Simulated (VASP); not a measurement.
A run of VASP 6.6.1:

Contents of INCAR:

```
SYSTEM = Ti
PREC = Accurate ; ENCUT = 500
EDIFF = 1E-6 ; ISMEAR = -1
SIGMA = 0.1 ; LREAL = .False.
LASPH = .True. ; NELM = 120
ALGO = Normal ; ISIF = 2
LWAVE = .False. ; LCHARG = .True.
GGA = RE ; LELF = .True.
LVHAR = .True. ; NBANDS = 19
GGA_COMPAT = .False.
```

File KPOINTS:

```
regular mesh
0
Gamma
  11 11 11
  0 0 0
```

File POSCAR:

```
Ti
1.0
    0.0000000000      3.0062339353      3.0062339353
    3.0062339353      0.0000000000      3.0062339353
    3.0062339353      3.0062339353      0.0000000000
Ti
2
Direct
    0.1250000000      0.1250000000      0.1250000000
    0.8750000000      0.8750000000      0.8750000000
```

Potentials or basis: VASP PAW PBE potentials, release 64 (Ti_sv).

Run with:

```sh
$ cat potpaw_PBE.64/Ti_sv/POTCAR > POTCAR
$ mpirun -np 1 vasp_std > vasp.out
```

Hardware: 1 thread of Intel Xeon 8481C, on a shared host.

Task: How long does it take, and how much memory?

Result: It took 27 s on 1 thread of Intel Xeon 8481C, on a shared host, peak memory 0.2 GiB. Counts: scf iterations 13, k points 56.
